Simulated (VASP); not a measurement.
A run of VASP 6.6.1 is set up as follows.

Contents of INCAR:

```
  ALGO = Normal
  EDIFF = 1E-6
  ENCUT = 500
  GGA_COMPAT = False
  ISIF = 2
  ISMEAR = -1
  LASPH = True
  LCHARG = True
  LELF = True
  LREAL = False
  LVHAR = True
  LWAVE = False
  NBANDS = 10
  NELM = 120
  PREC = Accurate
  SIGMA = 0.1
```

Contents of KPOINTS:

```
k-points
0
Gamma
  7 7 7
```

Contents of POSCAR:

```
Rb
1.0
    0.0000000000      3.5906913345      3.5906913345
    3.5906913345      0.0000000000      3.5906913345
    3.5906913345      3.5906913345      0.0000000000
Rb
1
Direct
    0.0000000000      0.0000000000      0.0000000000
```

Potentials or basis: VASP PAW LDA potentials, release 64 (Rb_sv).

Command:

```bash
$ cat potpaw_LDA.64/Rb_sv/POTCAR > POTCAR
$ mpirun -np 1 vasp_std > vasp.out
```

(1) Estimate the band gap on the k mesh.

(2) What does it give for the pressure?

## Answers

(1) zero (an odd number of electrons rules out a gap without spin polarisation).

(2) -0.5 GPa.

Cost: the LDA single point behind this took 30 s (wall time) on one MPI rank of Intel Xeon 8259CL. The host was shared with other jobs.
